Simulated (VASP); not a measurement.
AlN: single point with r2SCAN

The system is AlN, a slab with vacuum.

```
CELL_PARAMETERS angstrom
3.01111 0.00000 0.00000
-1.50556 2.60770 0.00000
0.00000 0.00000 24.60000
ATOMIC_POSITIONS crystal
Al 0.33333 0.66667 0.33333
N 0.66667 0.33333 0.33333
```

This cell differs from its parent crystal: strain -3.0%.

| Quantity | Value |
| --- | --- |
| Program | VASP 6.6.1 |
| Task | single point |
| Functional | r2SCAN |
| Potentials or basis | VASP PAW PBE potentials, release 64 (Al, N) |
| Cutoff | 580 eV |
| k mesh | 12 × 12 × 1 |
| Occupations | gaussian, width 0.01 eV |
| Spin | no spin polarisation |
| Dipole correction | yes |
| Further INCAR settings | ALGO = Normal; EDIFF = 1e-06; NBANDS = 11 |

| Property | Result |
| --- | --- |
| Band gap on the k mesh | 3.70 eV (least direct gap 4.28 eV) |

Levels at points of the mesh, in eV from the valence-band top:
```csv
k point,band 1,band 2,band 3,band 4,band 5,band 6,band 7,band 8
"(0.00, 0.00, 0.00)",-14.75,-2.52,-0.58,-0.58,3.70,5.45,5.66,6.24
"(0.50, 0.00, 0.00)",-13.15,-4.98,-1.32,-0.33,6.28,7.59,9.50,10.66
```

It took 4.6 min on 1 thread of Intel Xeon 8481C, on a shared host, peak memory 0.38 GiB.

Caveat: the cell differs from its parent crystal (strain -3.0%).
